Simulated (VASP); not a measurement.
Input of a VASP 6.6.1 run:

The input INCAR:

```
ALGO = Normal ; EDIFF = 1E-6
ENCUT = 520 ; ISIF = 2
ISMEAR = -1 ; LASPH = True
LCHARG = False ; LREAL = False
LWAVE = False ; NBANDS = 15
NELM = 100 ; PREC = Accurate
SIGMA = 0.02
```

The input KPOINTS:

```
k-points
0
Gamma
  6 6 6
```

Contents of POSCAR:

```
KBr
1.0
    0.0000000000      3.5619796141      3.5619796141
    3.5619796141      0.0000000000      3.5619796141
    3.5619796141      3.5619796141      0.0000000000
K Br
1 1
Direct
    0.0000000000      0.0000000000      0.0000000000
    0.2500000000      0.2500000000      0.2500000000
```

Potentials or basis: VASP PAW LDA potentials, release 64 (K_sv, Br).

Launch:

```console
$ cat potpaw_LDA.64/K_sv/POTCAR potpaw_LDA.64/Br/POTCAR > POTCAR
$ mpirun -np 1 vasp_std > vasp.out
```

(1) Estimate the band gap on the k mesh.

(2) What does it give for the pressure?

## Answers

(1) 4.14 eV (least direct gap 4.18 eV).

(2) 0.1 GPa.

Caveat: the structure was generated, so it needn't be the stable form of KBr.

Timing: the LDA single point behind this (2 atoms in its input) took 26 s on one MPI rank of Intel Xeon 6975P-C (Granite Rapids). The host was shared with other jobs, which can slow a run.
